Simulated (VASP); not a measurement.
# IrPtF6 (P1) in VASP: further runs

Runs on IrPtF6. Level: PBE. Tasks: single point.

Everything below comes from runs of VASP 6.6.1. Logs are shortened: lines on timing, memory, paths and dates and some standing lists are left out, and cuts for length are marked.

### 1 The cell of the first run

The typed cell holds 8 atoms: a = 5.178 Å, b = 5.198 Å, c = 5.466 Å, α = 119.46°, β = 119.04°, γ = 58.70°.

### 2 Single point, PBE

The input, INCAR:

```
SYSTEM = IrPtF6
  ALGO = Normal
  EDIFF = 1E-6
  ENCUT = 520
  GGA = PE
  GGA_COMPAT = .False.
  ISIF = 2
  ISMEAR = 1
  LASPH = .True.
  LCHARG = .False.
  LREAL = .False.
  LWAVE = .False.
  NBANDS = 40
  NELM = 120
  PREC = Accurate
  SIGMA = 0.15
```

The input, KPOINTS:

```
k-points
0
Gamma
  4 4 3
  0 0 0
```

The input, POSCAR:

```
IrPtF6
1.0
    2.5332100000      4.5163200000     -0.0146110000
   -2.5527530000      4.5276030000     -0.0327960000
    0.0233370000     -3.0399600000      4.5421460000
Pt F Ir
1 6 1
Direct
    0.0129206339      0.0127712755      0.0194640661
    0.3360279648      0.5393993640      0.8015144925
    0.9260821870      0.2965118630      0.7869430859
    0.5841007002      0.9208274322      0.7687044300
    0.6817195623      0.5368672846      0.2700757976
    0.0691145313      0.7754733348      0.2949505049
    0.4731906853      0.0670722924      0.2701983802
    0.5088373247      0.4846498125      0.4949420819
```

Potentials or basis: VASP PAW PBE potentials, release 64 (Pt, F, Ir).

Launch:

```bash
$ cat potpaw_PBE.64/Pt/POTCAR potpaw_PBE.64/F/POTCAR potpaw_PBE.64/Ir/POTCAR > POTCAR
$ mpirun -np 1 vasp_std > vasp.out
```

OUTCAR:

```text
SYSTEM = IrPtF6
   EDIFF = 1E-6
   ENCUT = 520
   GGA = PE
   ISIF = 2
   ISMEAR = 1
   LASPH = .True.
   LREAL = .False.
   NELM = 120
   PREC = Accurate

 ion  position               nearest neighbor table
   1  0.013  0.013  0.019-   4 2.13   3 2.14   7 2.19   6 2.21   2 2.25   5 2.45
   2  0.336  0.539  0.802-   8 2.10   1 2.25
   3  0.926  0.297  0.787-   8 2.04   1 2.14
   4  0.584  0.921  0.769-   1 2.13   8 2.13
   5  0.682  0.537  0.270-   8 2.01   1 2.45
   6  0.069  0.775  0.295-   8 2.07   1 2.21
   7  0.473  0.067  0.270-   8 1.96   1 2.19
   8  0.509  0.485  0.495-   7 1.96   5 2.01   3 2.04   6 2.07   2 2.10   4 2.13

  LATTYP: Found a triclinic cell.
 ALAT       =     5.3800803357
 B/A-ratio  =     1.0046338949
 C/A-ratio  =     0.9661138159
 COS(alpha) =     0.0003436286
 COS(beta)  =     0.4664692711
 COS(gamma) =     0.5552373558

  Lattice vectors:

 A1 = (  -2.5294160000,   1.4876430000,   4.5093500000)
 A2 = (   2.5565470000,   1.4763600000,   4.5275350000)
 A3 = (  -2.5527530000,   4.5276030000,  -0.0327960000)

Analysis of symmetry for initial positions (statically):
=====================================================================
 Subroutine PRICEL returns:
 Original cell was already a primitive cell.

 Routine SETGRP: Setting up the symmetry group for a
 triclinic supercell.

 Subroutine GETGRP returns: Found  1 space group operations
 (whereof  1 operations were pure point group operations)
 out of a pool of  2 trial point group operations.

The static configuration has the point symmetry C_1 .

Analysis of symmetry for dynamics (positions and initial velocities):
=====================================================================
 Subroutine PRICEL returns:
 Original cell was already a primitive cell.

 Routine SETGRP: Setting up the symmetry group for a
 triclinic supercell.

 Subroutine GETGRP returns: Found  1 space group operations
 (whereof  1 operations were pure point group operations)
 out of a pool of  2 trial point group operations.

The dynamic configuration has the point symmetry C_1 .

 Subroutine INISYM returns: Found  1 space group operations
 (whereof  1 operations are pure point group operations),
 and found     1 'primitive' translations

----------------------------------------------------------------------------------------

                                     Primitive cell

  volume of cell :     104.0943

  direct lattice vectors                    reciprocal lattice vectors
     2.533210000  4.516320000 -0.014611000     0.196603766  0.111381788  0.073535293
    -2.552753000  4.527603000 -0.032796000    -0.196642507  0.110539659  0.074992127
     0.023337000 -3.039960000  4.542146000    -0.000787405  0.001156426  0.220938267

  length of vectors
     5.178273141  5.197769943  5.465619059     0.237626562  0.237720657  0.220942697

  position of ions in fractional coordinates (direct lattice)
     0.012920634  0.012771276  0.019464066
     0.336027965  0.539399364  0.801514492
     0.926082187  0.296511863  0.786943086
     0.584100700  0.920827432  0.768704430
     0.681719562  0.536867285  0.270075798
     0.069114531  0.775473335  0.294950505
     0.473190685  0.067072292  0.270198380
     0.508837325  0.484649813  0.494942082

  ion indices of the primitive-cell ions
   primitive index   ion index
                 1           1
                 2           2
                 3           3
                 4           4
                 5           5
                 6           6
                 7           7
                 8           8

----------------------------------------------------------------------------------------

 KPOINTS: k-points

Automatic generation of k-mesh.
 Grid dimensions read from file:
 generate k-points for:    4    4    3

 Generating k-lattice:

  Cartesian coordinates                     Fractional coordinates (reciprocal lattice)
     0.049150942  0.027845447  0.018383823     0.250000000  0.000000000  0.000000000
    -0.049160627  0.027634915  0.018748032    -0.000000000  0.250000000  0.000000000
    -0.000262468  0.000385475  0.073646089     0.000000000 -0.000000000  0.333333333

  Length of vectors
     0.059406641  0.059430164  0.073647566

  Shift w.r.t. Gamma in fractional coordinates (k-lattice)
     0.000000000  0.000000000  0.000000000

 Subroutine IBZKPT returns following result:
 ===========================================

 Found     26 irreducible k-points:

 Following reciprocal coordinates:
            Coordinates               Weight
  0.000000  0.000000  0.000000      1.000000
  0.250000 -0.000000 -0.000000      2.000000
  0.500000 -0.000000 -0.000000      1.000000
  0.000000  0.250000 -0.000000      2.000000
  0.250000  0.250000 -0.000000      2.000000
  0.500000  0.250000 -0.000000      2.000000
[... 16 lines left out ...]
 -0.000000 -0.250000  0.333333      2.000000
  0.250000 -0.250000  0.333333      2.000000
 [... further k-points ...]
   k-points           NKPTS =     26   k-points in BZ     NKDIM =     26   number of bands    NBANDS=     40
   number of dos      NEDOS =    301   number of ions     NIONS =      8
   total plane-waves  NPLWV =  67200
   dimension x,y,z NGX =    40 NGY =   40 NGZ =   42
   dimension x,y,z NGXF=    80 NGYF=   80 NGZF=   84
   ions per type =               1   6   1
   NGX,Y,Z   is equivalent  to a cutoff of  12.84, 12.79, 12.78 a.u.
   NGXF,Y,Z  is equivalent  to a cutoff of  25.68, 25.59, 25.55 a.u.
 SYSTEM =  IrPtF6
   PREC   = accura    normal or accurate (medium, high low for compatibility)
   ISTART =      0    job   : 0-new  1-cont  2-samecut
   ICHARG =      2    charge: 1-file 2-atom 10-const
   ISPIN  =      1    spin polarized calculation?
   LNONCOLLINEAR =      F non collinear calculations
   LSORBIT =      F    spin-orbit coupling
   LASPH  =      T    aspherical Exc in radial PAW
   ENCUT  =  520.0 eV  38.22 Ry    6.18 a.u.   9.63  9.66 10.16*2*pi/ulx,y,z
   NELM   =    120;   NELMIN=  2; NELMDL= -5     # of ELM steps
   EDIFF  = 0.1E-05   stopping-criterion for ELM
   LREAL  =      F    real-space projection
   EDIFFG = 0.1E-04   stopping-criterion for IOM
   NSW    =      0    number of steps for IOM
   IBRION =     -1    ionic relax: 0-MD 1-quasi-New 2-CG
   NFREE  =      0    steps in history (QN), initial steepest desc. (CG)
   ISIF   =      2    stress and relaxation
   ISYM   =      2    0-nonsym 1-usesym 2-fastsym
   POTIM  = 0.5000    time-step for ionic-motion
   TEBEG  =    0.0;   TEEND  =   0.0 temperature during run
   PSTRESS=    0.0 pullay stress
   NELECT =      61.0000    total number of electrons
   NUPDOWN=      -1.0000    fix difference up-down
   EMIN   =  10.00;   EMAX   =-10.00  energy-range for DOS
   EFERMI =   0.00;   METHOD = LEGACY
   ISMEAR =     1;   SIGMA  =   0.15  broadening in eV -4-tet -1-fermi 0-gaus
   EFERMI_NEDOS =   21; number of points for ismear=-14 and -15
   IALGO  =     38    algorithm
   IMIX   =      4    mixing-type and parameters
     AMIX     =   0.40;   BMIX     =  1.00
     AMIX_MAG =   1.60;   BMIX_MAG =  1.00
  volume/ion in A,a.u.               =      13.01        87.81
  Fermi-wavevector in a.u.,A,eV,Ry     =   1.369964  2.588856 25.535426  1.876801
  Thomas-Fermi vector in A             =   2.495792
   LORBIT       =      0    0 simple, 1 ext, 2 COOP (PROOUT), +10 PAW based schemes
   GGA     = PE    functional components
   LHFCALC =     F    Hartree Fock is set to
   AEXX    =    0.0000 exact exchange contribution
   IVDW    =     0    specifies the selected vdW correction
   LEPSILON=     F    determine dielectric tensor
   LRPA    =     F    only Hartree local field effects (RPA)
 non-spin polarized calculation
 Methfessel and Paxton  Order N= 1 SIGMA  =   0.15
  energy-cutoff  :      520.00
  volume of cell :      104.09
 maximum number of plane-waves:      2821
 NGX is ok and might be reduce to    40
   NGX = 19   NGY = 19   NGZ = 21

 number of electron      60.9999994 magnetization

 Free energy of the ion-electron system (eV)
  ---------------------------------------------------
  ext. energy  EPLUGINS =         0.00000000
  ---------------------------------------------------
  free energy    TOTEN  =       -33.85125327 eV

  energy without entropy =      -33.83492683  energy(sigma->0) =      -33.84581112

 E-fermi :   2.0631     XC(G=0): -10.2106

 val. band max:        2.0613256382   @ k =   0.5000   0.2500  -0.0000
 cond. band min:       2.0648694831   @ k =   0.0000  -0.0000   0.3333
 fundamental gap:      0.0035438449
 Fermi energy:         2.0631331206

 k-point     1 :       0.0000    0.0000    0.0000
  band No.  band energies     occupation
      1     -22.1098      2.00000
      2     -21.6092      2.00000
      3     -21.1490      2.00000
      4     -21.0405      2.00000
      5     -20.8680      2.00000
      6     -20.3996      2.00000
[... 32 lines left out ...]
     39      13.1709      0.00000
     40      13.7117      0.00000

 k-point     2 :       0.2500   -0.0000   -0.0000
  band No.  band energies     occupation
      1     -22.0566      2.00000
      2     -21.5886      2.00000
      3     -21.1941      2.00000
      4     -21.0561      2.00000
      5     -20.8608      2.00000
      6     -20.4282      2.00000
[... 32 lines left out ...]
     39      12.9683      0.00000
     40      13.3532      0.00000

 k-point     3 :       0.5000   -0.0000   -0.0000
  band No.  band energies     occupation
      1     -22.0067      2.00000
      2     -21.5366      2.00000
      3     -21.2630      2.00000
      4     -21.0794      2.00000
      5     -20.8508      2.00000
      6     -20.4573      2.00000
[... 853 lines left out ...]
  band No.  band energies     occupation
      1     -22.0283      2.00000
      2     -21.5520      2.00000
      3     -21.2403      2.00000
      4     -21.0604      2.00000
      5     -20.7942      2.00000
      6     -20.5213      2.00000
[... 32 lines left out ...]
     39      12.0364      0.00000
     40      14.0929      0.00000

 k-point    24 :       0.2500   -0.2500    0.3333
  band No.  band energies     occupation
      1     -21.9893      2.00000
      2     -21.5334      2.00000
      3     -21.2640      2.00000
      4     -21.0778      2.00000
      5     -20.7828      2.00000
      6     -20.5537      2.00000
[... 32 lines left out ...]
     39      11.9969      0.00000
     40      14.0868      0.00000

 [... further k-points ...]

------------------------ aborting loop because EDIFF is reached ----------------------------------------

  FORCE on cell =-STRESS in cart. coord.  units (eV):
  Direction    XX          YY          ZZ          XY          YZ          ZX
  --------------------------------------------------------------------------------------
  -------------------------------------------------------------------------------------
  Total       -3.2184064     -6.0376100     -1.7030383      0.0490987      0.5310074     -1.3488735
  in kB      -49.5363997    -92.9284309    -26.2124709      0.7557077      8.1730497    -20.7613111
  external PRESSURE =     -56.2257672 kB  Pullay stress =       0.0000000 kB

 VOLUME and BASIS-vectors are now :
 -----------------------------------------------------------------------------
  energy-cutoff  :      520.00
  volume of cell :      104.09
      direct lattice vectors                 reciprocal lattice vectors
     2.533210000  4.516320000 -0.014611000     0.196603766  0.111381788  0.073535293
    -2.552753000  4.527603000 -0.032796000    -0.196642507  0.110539659  0.074992127
     0.023337000 -3.039960000  4.542146000    -0.000787405  0.001156426  0.220938267

 POSITION                                       TOTAL-FORCE (eV/Angst)
 -----------------------------------------------------------------------------------
      0.00058      0.05701      0.08780         0.107170     -0.244006      0.035882
     -0.50702      1.52322      3.61800        -0.148993      0.632890     -1.862587
      1.60740      3.13270      3.55115         0.080435     -0.423709     -0.573404
     -0.85306      4.47030      3.45283         0.468321     -0.323795     -0.190177
      0.36275      4.68857      1.19916         1.685159     -1.455510      0.407885
     -1.79763      2.92654      1.31327         1.119793      0.906592     -0.233138
      1.03378      1.61937      1.21817        -1.195771     -0.612583     -0.629643
      0.06335      2.98777      2.22477        -2.116114      1.520121      3.045183
 -----------------------------------------------------------------------------------
    total drift:                               -0.000183     -0.000275      0.000739

  FREE ENERGIE OF THE ION-ELECTRON SYSTEM (eV)
  ---------------------------------------------------
  free  energy   TOTEN  =       -33.8512532673 eV

  energy  without entropy=      -33.8349268347  energy(sigma->0) =      -33.84581112
```

Wall time 2.1 min (1 thread of AMD EPYC 7R13 (Zen 3), shared host); peak memory 0.26 GiB.

What came out:

```yaml
Free_energy: -33.8513 eV
Pressure: -5.6 GPa
Largest_force: 4.008 eV/Å
Band_gap_on_the_k_mesh: zero (an odd number of electrons rules out a gap without spin polarisation)
```

Forces in eV/Å, atoms in the order of the input:
```
Pt   0.107 -0.244  0.036
F   -0.149  0.633 -1.863
F    0.080 -0.424 -0.573
F    0.468 -0.324 -0.190
F    1.685 -1.456  0.408
F    1.120  0.907 -0.233
F   -1.196 -0.613 -0.630
Ir  -2.116  1.520  3.045
```

Stress tensor (GPa, compression positive):
```
-4.95  0.08 -2.08
 0.08 -9.29  0.82
-2.08  0.82 -2.62
```

Caveat: the k points lie up to 0.46 Å⁻¹ apart, too coarse for converged energies and pressures of a metal; spin-orbit coupling is left out, which moves the levels of the heavy elements; an odd number of electrons without spin polarisation forces a metal; a magnetic or distorted state may lie lower.

### 3 Single point, PBE

The input, INCAR:

```
SYSTEM = IrPtF6
PREC = Accurate
ENCUT = 520
EDIFF = 1E-6
ISMEAR = 1
SIGMA = 0.15
LREAL = .False.
LASPH = .True.
NELM = 120
ALGO = Normal
ISIF = 2
LWAVE = .False.
LCHARG = .False.
GGA = PE
NBANDS = 40
GGA_COMPAT = .False.
```

The input, KPOINTS:

```
regular mesh
0
Gamma
  4 4 3
  0 0 0
```

The input, POSCAR:

```
IrPtF6
1.0
    2.5332100000      4.5163200000     -0.0146110000
   -2.5527530000      4.5276030000     -0.0327960000
    0.0233370000     -3.0399600000      4.5421460000
Pt F Ir
1 6 1
Direct
    0.0174404244      0.0146159105      0.0155783556
    0.3444330261      0.4346668766      0.7189436108
    0.9457896442      0.2578014380      0.7643917189
    0.5489448206      0.8944184023      0.7685113994
    0.7174605739      0.4783144397      0.3014235158
    0.1152357064      0.7433826636      0.2561632072
    0.4257573784      0.0999328919      0.2396255295
    0.5015431316      0.5052769191      0.5130520042
```

Potentials or basis: VASP PAW PBE potentials, release 64 (Pt, F, Ir).

Launch:

```bash
$ cat potpaw_PBE.64/Pt/POTCAR potpaw_PBE.64/F/POTCAR potpaw_PBE.64/Ir/POTCAR > POTCAR
$ mpirun -np 1 vasp_std > vasp.out
```

It took 1.9 min on 1 thread of AMD EPYC 7R13 (Zen 3), shared host; peak memory 0.26 GiB.

Results (log left out):

* Free energy: -34.0055 eV
* Pressure: 5.3 GPa
* Largest force: 3.138 eV/Å
* Band gap on the k mesh: zero (an odd number of electrons rules out a gap without spin polarisation)

Forces on the atoms (eV/Å):
```
Pt   0.091 -1.061 -0.767
F   -1.496 -0.161  1.005
F   -0.926 -0.931 -0.353
F   -0.135  2.062  1.678
F    0.032  1.658 -0.737
F   -0.693 -0.211 -0.182
F    0.626  0.399  0.064
Ir   2.502 -1.756 -0.710
```

Stress tensor (GPa, compression positive):
```
 2.80  1.93 -7.10
 1.93  5.13 -1.85
-7.10 -1.85  8.06
```

Levels at points of the mesh, in eV from the Fermi level:
```csv
k point,band 27,band 28,band 29,band 30,band 31,band 32,band 33,band 34,band 35,band 36
"(0.00, 0.00, 0.00)",-1.44,-1.09,-0.91,-0.28,0.18,0.50,1.86,3.02,3.55,8.30
"(0.50, 0.00, 0.00)",-1.24,-0.68,-0.45,-0.38,-0.15,0.40,1.88,3.17,4.23,6.55
"(0.00, 0.50, 0.00)",-1.25,-0.84,-0.46,-0.21,-0.09,0.44,2.02,2.93,4.15,6.49
"(0.50, 0.50, 0.00)",-1.42,-0.92,-0.71,-0.28,0.09,0.42,1.82,3.19,5.02,7.68
```

Caveat: the k points lie up to 0.46 Å⁻¹ apart, too coarse for converged energies and pressures of a metal; spin-orbit coupling is left out, which moves the levels of the heavy elements; an odd number of electrons without spin polarisation forces a metal; a magnetic or distorted state may lie lower.

### 4 Single point, PBE

INCAR is that of step 3.

KPOINTS is that of step 3.

The input, POSCAR:

```
IrPtF6
1.0
    2.5332100000      4.5163200000     -0.0146110000
   -2.5527530000      4.5276030000     -0.0327960000
    0.0233370000     -3.0399600000      4.5421460000
Pt F Ir
1 6 1
Direct
    0.0169755981      0.0030930538      0.0052297901
    0.2315477641      0.5524354895      0.7281245074
    0.8635244954      0.1738504106      0.7043009085
    0.6653495255      0.8898473135      0.8403534044
    0.7644975923      0.4561383359      0.3093182357
    0.1478891648      0.7340460610      0.2475456718
    0.3973378247      0.1333962520      0.2035622295
    0.5047306257      0.5138881188      0.5251218464
```

Launch:

```bash
$ cat potpaw_PBE.64/Pt/POTCAR potpaw_PBE.64/F/POTCAR potpaw_PBE.64/Ir/POTCAR > POTCAR
$ mpirun -np 1 vasp_std > vasp.out
```

It took 1.7 min on 1 thread of AMD EPYC 7R13 (Zen 3), shared host; peak memory 0.26 GiB.

Results (log left out):

```yaml
Free_energy: -33.8470 eV
Pressure: 11.1 GPa
Largest_force: 4.086 eV/Å
Band_gap_on_the_k_mesh: zero (an odd number of electrons rules out a gap without spin polarisation)
```

Forces in eV/Å, atoms in the order of the input:
```
Pt   1.491  0.701  3.739
F    1.164  1.060 -0.549
F   -0.981  1.974 -1.592
F   -1.351 -3.247 -2.037
F   -0.305 -0.415 -0.079
F   -0.938 -0.021  0.201
F   -0.112 -0.112  0.322
Ir   1.031  0.060 -0.004
```

Stress tensor (GPa, compression positive):
```
12.00  0.68  5.38
 0.68  8.91 -0.44
 5.38 -0.44 12.32
```

Levels at points of the mesh, in eV from the Fermi level:
```csv
k point,band 27,band 28,band 29,band 30,band 31,band 32,band 33,band 34,band 35,band 36
"(0.00, 0.00, 0.00)",-2.39,-1.79,-1.26,-0.72,0.06,0.09,1.89,2.55,2.84,8.06
"(0.50, 0.00, 0.00)",-1.87,-1.22,-1.13,-1.01,0.10,0.92,1.24,1.74,5.26,5.40
"(0.00, 0.50, 0.00)",-1.89,-1.27,-1.10,-1.03,0.10,1.10,1.24,1.74,5.10,5.37
"(0.50, 0.50, 0.00)",-1.92,-1.45,-1.18,-0.79,-0.03,0.30,1.15,2.47,5.55,7.19
```

Caveat: the k points lie up to 0.46 Å⁻¹ apart, too coarse for converged energies and pressures of a metal; spin-orbit coupling is left out, which moves the levels of the heavy elements; an odd number of electrons without spin polarisation forces a metal; a magnetic or distorted state may lie lower.

### 5 The runs side by side

| cell | gap on the mesh (eV) | pressure (GPa) | largest force (eV/Å) |
| --- | --- | --- | --- |
| as given, atomic positions A | none | -5.6 | 4.01 |
| as given, atomic positions B | none | 5.3 | 3.14 |
| as given, atomic positions C | none | 11.1 | 4.09 |

Alike in all rows: task single point; level PBE; potentials or basis VASP PAW PBE potentials, release 64 (Pt, F, Ir); no spin polarisation; k mesh 4 × 4 × 3; cutoff (eV) 520; smearing methfessel-paxton 0.15 eV.

Caveats: all runs use coarse meshes; spin-orbit coupling is left out, which moves the levels of the heavy elements; an odd number of electrons without spin polarisation forces a metal; a magnetic or distorted state may lie lower.

Total energies depend on the potentials used, so only differences within one code and one set of settings carry meaning.

The gap in the log of VASP goes by the Fermi energy; the results here count the filled bands.